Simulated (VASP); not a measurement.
# SnSO in VASP: further runs

The runs below take SnSO through single point, with PBE, r2SCAN.

Program: VASP 6.6.1. These are calculated values, not measurements. Logs are shortened: lines on timing, memory, paths and dates and some standing lists are left out, and cuts for length are marked.

### 1 The cell of the first run

The cell holds a slab with vacuum, 3 atoms: a = 3.361 Å, b = 3.361 Å, c = 29.507 Å, α = 90.00°, β = 90.00°, γ = 120.00°.

### 2 Single point, PBE

INCAR reads:

```
ALGO = Normal
DIPOL = 0.5 0.5 0.305
EDIFF = 1E-6
ENCUT = 520
GGA = PE
IDIPOL = 3
ISIF = 2
ISMEAR = -1
LASPH = T
LCHARG = F
LDIPOL = T
LREAL = F
LWAVE = F
NBANDS = 20
NELM = 80
PREC = Accurate
SIGMA = 0.02
```

KPOINTS reads:

```
k-points
0
Gamma
  12 12 1
```

POSCAR reads:

```
SnSO
1.0
    3.3606340643      0.0000000000      0.0000000000
   -1.6803170322      2.9103944725      0.0000000000
    0.0000000000      0.0000000000     29.5065667984
Sn O S
1 1 1
Direct
    0.3333333333      0.6666666667      0.3118129450
    0.6666666667      0.3333333333      0.3493563419
    0.6666666667      0.3333333333      0.2538812571
```

Potentials or basis: VASP PAW PBE potentials, release 64 (Sn_d, O, S).

Run with:

```console
> cat potpaw_PBE.64/Sn_d/POTCAR potpaw_PBE.64/O/POTCAR potpaw_PBE.64/S/POTCAR > POTCAR
> mpirun -np 1 vasp_std > vasp.out
```

OUTCAR:

```text
EDIFF = 1E-6
   ENCUT = 520
   GGA = PE
   ISIF = 2
   ISMEAR = -1
   LASPH = T
   LREAL = F
   NELM = 80
   PREC = Accurate

 ion  position               nearest neighbor table
   1  0.333  0.667  0.312-   2 2.23   2 2.23   2 2.23   3 2.59   3 2.59   3 2.59
   2  0.667  0.333  0.349-   1 2.23   1 2.23   1 2.23
   3  0.667  0.333  0.254-   1 2.59   1 2.59   1 2.59

  LATTYP: Found a hexagonal cell.
 ALAT       =     3.3606340643
 C/A-ratio  =     8.7800594274

  Lattice vectors:

 A1 = (   3.3606340643,   0.0000000000,   0.0000000000)
 A2 = (  -1.6803170322,   2.9103944725,   0.0000000000)
 A3 = (   0.0000000000,   0.0000000000,  29.5065667984)

Analysis of symmetry for initial positions (statically):
=====================================================================
 Subroutine PRICEL returns:
 Original cell was already a primitive cell.

 Routine SETGRP: Setting up the symmetry group for a
 hexagonal supercell.

 Subroutine GETGRP returns: Found  6 space group operations
 (whereof  6 operations were pure point group operations)
 out of a pool of 24 trial point group operations.

The static configuration has the point symmetry C_3v.

Analysis of symmetry for dynamics (positions and initial velocities):
=====================================================================
 Subroutine PRICEL returns:
 Original cell was already a primitive cell.

 Routine SETGRP: Setting up the symmetry group for a
 hexagonal supercell.

 Subroutine GETGRP returns: Found  6 space group operations
 (whereof  6 operations were pure point group operations)
 out of a pool of 24 trial point group operations.

The dynamic configuration has the point symmetry C_3v.

 Subroutine INISYM returns: Found  6 space group operations
 (whereof  6 operations are pure point group operations),
 and found     1 'primitive' translations

----------------------------------------------------------------------------------------

                                     Primitive cell

  volume of cell :     288.5970

  direct lattice vectors                    reciprocal lattice vectors
     3.360634064  0.000000000  0.000000000     0.297562895  0.171798017  0.000000000
    -1.680317032  2.910394473  0.000000000     0.000000000  0.343596035  0.000000000
     0.000000000  0.000000000 29.506566798     0.000000000  0.000000000  0.033890761

  length of vectors
     3.360634064  3.360634064 29.506566798     0.343596035  0.343596035  0.033890761

  position of ions in fractional coordinates (direct lattice)
     0.333333333  0.666666667  0.311812945
     0.666666667  0.333333333  0.349356342
     0.666666667  0.333333333  0.253881257

  ion indices of the primitive-cell ions
   primitive index   ion index
                 1           1
                 2           2
                 3           3

----------------------------------------------------------------------------------------

 KPOINTS: k-points

Automatic generation of k-mesh.
 Grid dimensions read from file:
 generate k-points for:   12   12    1

 Generating k-lattice:

  Cartesian coordinates                     Fractional coordinates (reciprocal lattice)
     0.024796908  0.014316501  0.000000000     0.083333333  0.000000000  0.000000000
     0.000000000  0.028633003  0.000000000     0.000000000  0.083333333  0.000000000
     0.000000000  0.000000000  0.033890761     0.000000000  0.000000000  1.000000000

  Length of vectors
     0.028633003  0.028633003  0.033890761

  Shift w.r.t. Gamma in fractional coordinates (k-lattice)
     0.000000000  0.000000000  0.000000000

 Subroutine IBZKPT returns following result:
 ===========================================

 Found     19 irreducible k-points:

 Following reciprocal coordinates:
            Coordinates               Weight
  0.000000  0.000000  0.000000      1.000000
  0.083333 -0.000000  0.000000      6.000000
  0.166667 -0.000000  0.000000      6.000000
  0.250000  0.000000  0.000000      6.000000
  0.333333 -0.000000  0.000000      6.000000
  0.416667 -0.000000  0.000000      6.000000
[... 11 lines left out ...]
  0.333333  0.250000  0.000000     12.000000
  0.333333  0.333333  0.000000      2.000000
   k-points           NKPTS =     19   k-points in BZ     NKDIM =     19   number of bands    NBANDS=     20
   number of dos      NEDOS =    301   number of ions     NIONS =      3
   total plane-waves  NPLWV = 175616
   dimension x,y,z NGX =    28 NGY =   28 NGZ =  224
   dimension x,y,z NGXF=    56 NGYF=   56 NGZF=  448
   ions per type =               1   1   1
   NGX,Y,Z   is equivalent  to a cutoff of  13.85, 13.85, 12.62 a.u.
   NGXF,Y,Z  is equivalent  to a cutoff of  27.70, 27.70, 25.24 a.u.
 SYSTEM =  unknown system
   PREC   = accura    normal or accurate (medium, high low for compatibility)
   ISTART =      0    job   : 0-new  1-cont  2-samecut
   ICHARG =      2    charge: 1-file 2-atom 10-const
   ISPIN  =      1    spin polarized calculation?
   LNONCOLLINEAR =      F non collinear calculations
   LSORBIT =      F    spin-orbit coupling
   LASPH  =      T    aspherical Exc in radial PAW
   ENCUT  =  520.0 eV  38.22 Ry    6.18 a.u.   6.25  6.25 54.86*2*pi/ulx,y,z
   NELM   =     80;   NELMIN=  2; NELMDL= -5     # of ELM steps
   EDIFF  = 0.1E-05   stopping-criterion for ELM
   LREAL  =      F    real-space projection
   EDIFFG = 0.1E-04   stopping-criterion for IOM
   NSW    =      0    number of steps for IOM
   IBRION =     -1    ionic relax: 0-MD 1-quasi-New 2-CG
   NFREE  =      0    steps in history (QN), initial steepest desc. (CG)
   ISIF   =      2    stress and relaxation
   ISYM   =      2    0-nonsym 1-usesym 2-fastsym
   POTIM  = 0.5000    time-step for ionic-motion
   TEBEG  =    0.0;   TEEND  =   0.0 temperature during run
   PSTRESS=    0.0 pullay stress
   NELECT =      26.0000    total number of electrons
   NUPDOWN=      -1.0000    fix difference up-down
   EMIN   =  10.00;   EMAX   =-10.00  energy-range for DOS
   EFERMI =   0.00;   METHOD = LEGACY
   ISMEAR =    -1;   SIGMA  =   0.02  broadening in eV -4-tet -1-fermi 0-gaus
   EFERMI_NEDOS =   21; number of points for ismear=-14 and -15
   IALGO  =     38    algorithm
   IMIX   =      4    mixing-type and parameters
     AMIX     =   0.40;   BMIX     =  1.00
     AMIX_MAG =   1.60;   BMIX_MAG =  1.00
  volume/ion in A,a.u.               =      96.20       649.18
  Fermi-wavevector in a.u.,A,eV,Ry     =   0.733897  1.386865  7.328172  0.538605
  Thomas-Fermi vector in A             =   1.826718
   LORBIT       =      0    0 simple, 1 ext, 2 COOP (PROOUT), +10 PAW based schemes
   GGA     = PE    functional components
   LHFCALC =     F    Hartree Fock is set to
   AEXX    =    0.0000 exact exchange contribution
   IVDW    =     0    specifies the selected vdW correction
   LEPSILON=     F    determine dielectric tensor
   LRPA    =     F    only Hartree local field effects (RPA)
 non-spin polarized calculation
  energy-cutoff  :      520.00
  volume of cell :      288.60
 maximum number of plane-waves:      7792
 NGX is ok and might be reduce to    28
   NGX = 13   NGY = 13   NGZ =109

 dipolmoment           0.000000      0.000000     -0.008914 electrons x Angstroem

 number of electron      26.0000002 magnetization

 dipolmoment           0.000000      0.000000      0.034772 electrons x Angstroem

 Free energy of the ion-electron system (eV)
  ---------------------------------------------------
  ext. energy  EPLUGINS =         0.00000000
  ---------------------------------------------------
  free energy    TOTEN  =       -14.23247092 eV

  energy without entropy =      -14.23092870  energy(sigma->0) =      -14.23169981

 E-fermi :  -3.9576     XC(G=0):  -2.2227

 val. band max:       -4.0037319868   @ k =   0.0833  -0.0000   0.0000
 cond. band min:      -3.9343487609   @ k =   0.0833  -0.0000   0.0000
 fundamental gap:      0.0693832259
 Fermi energy:        -3.9575846270

 k-point     1 :       0.0000    0.0000    0.0000
  band No.  band energies     occupation
      1     -25.9620      2.00000
      2     -25.9620      2.00000
      3     -25.9097      2.00000
      4     -25.8042      2.00000
      5     -25.8042      2.00000
      6     -22.6014      2.00000
[... 12 lines left out ...]
     19       2.5728      0.00000
     20       2.5733      0.00000

 k-point     2 :       0.0833   -0.0000    0.0000
  band No.  band energies     occupation
      1     -25.9764      2.00000
      2     -25.9512      2.00000
      3     -25.8987      2.00000
      4     -25.8173      2.00000
      5     -25.8060      2.00000
      6     -22.5428      2.00000
[... 12 lines left out ...]
     19       2.5118      0.00000
     20       2.7025      0.00000

 k-point     3 :       0.1667   -0.0000    0.0000
  band No.  band energies     occupation
      1     -26.0128      2.00000
      2     -25.9215      2.00000
      3     -25.8805      2.00000
      4     -25.8428      2.00000
      5     -25.8111      2.00000
      6     -22.3794      2.00000
[... 12 lines left out ...]
     19       2.8916      0.00000
     20       2.9479      0.00000

 k-point     4 :       0.2500    0.0000    0.0000
  band No.  band energies     occupation
      1     -26.0631      2.00000
      2     -25.9016      2.00000
      3     -25.8806      2.00000
      4     -25.8281      2.00000
      5     -25.8179      2.00000
      6     -22.1476      2.00000
[... 314 lines left out ...]
 k-point    18 :       0.3333    0.2500    0.0000
  band No.  band energies     occupation
      1     -26.1229      2.00000
      2     -25.9262      2.00000
      3     -25.8647      2.00000
      4     -25.8562      2.00000
      5     -25.7724      2.00000
      6     -21.5437      2.00000
[... 12 lines left out ...]
     19       5.4610      0.00000
     20       5.8110      0.00000

 k-point    19 :       0.3333    0.3333    0.0000
  band No.  band energies     occupation
      1     -26.1185      2.00000
      2     -25.9134      2.00000
      3     -25.8724      2.00000
      4     -25.8671      2.00000
      5     -25.7747      2.00000
      6     -21.5067      2.00000
[... 12 lines left out ...]
     19       5.7341      0.00000
     20       6.3112      0.00000

------------------------ aborting loop because EDIFF is reached ----------------------------------------

 vacuum level on the upper side and lower side of the slab       (xc-potential included)         0.307        -0.324

  FORCE on cell =-STRESS in cart. coord.  units (eV):
  Direction    XX          YY          ZZ          XY          YZ          ZX
  --------------------------------------------------------------------------------------
  -------------------------------------------------------------------------------------
  Total        0.0267872      0.0267872     -0.0117943     -0.0000000      0.0000000     -0.0000000
  in kB        0.1487119      0.1487119     -0.0654775     -0.0000000      0.0000000     -0.0000000
  external PRESSURE =       0.0773154 kB  Pullay stress =       0.0000000 kB

 VOLUME and BASIS-vectors are now :
 -----------------------------------------------------------------------------
  energy-cutoff  :      520.00
  volume of cell :      288.60
      direct lattice vectors                 reciprocal lattice vectors
     3.360634064  0.000000000  0.000000000     0.297562895  0.171798017  0.000000000
    -1.680317032  2.910394473  0.000000000     0.000000000  0.343596035  0.000000000
     0.000000000  0.000000000 29.506566798     0.000000000  0.000000000  0.033890761

 POSITION                                       TOTAL-FORCE (eV/Angst)
 -----------------------------------------------------------------------------------
     -0.00000      1.94026      9.20053        -0.000000     -0.000000     -0.037881
      1.68032      0.97013     10.30831        -0.000000     -0.000000      0.032661
      1.68032      0.97013      7.49116         0.000000      0.000000      0.005220
 -----------------------------------------------------------------------------------
    total drift:                               -0.000000     -0.000000     -0.000127

  FREE ENERGIE OF THE ION-ELECTRON SYSTEM (eV)
  ---------------------------------------------------
  free  energy   TOTEN  =       -14.2324709243 eV

  energy  without entropy=      -14.2309286994  energy(sigma->0) =      -14.23169981

 vacuum level on the upper side and lower side of the slab         2.546         1.903
```

Wall time 3.2 min (1 thread of AMD EPYC 9755, shared host); peak memory 0.44 GiB.

What came out:

```yaml
Free_energy: -14.2325 eV
Largest_force: 0.038 eV/Å
Band_gap_on_the_k_mesh: zero (bands 13 and 14 overlap by 0.03 eV)
```

Forces on the atoms (eV/Å):
```
Sn   0.000  0.000 -0.038
O    0.000  0.000  0.033
S    0.000  0.000  0.005
```

Caveat: spin-orbit coupling is left out, which moves the levels of the heavy elements.

(Continued in part 2 of 3.)

The gap in the log of VASP goes by the Fermi energy; the results here count the filled bands.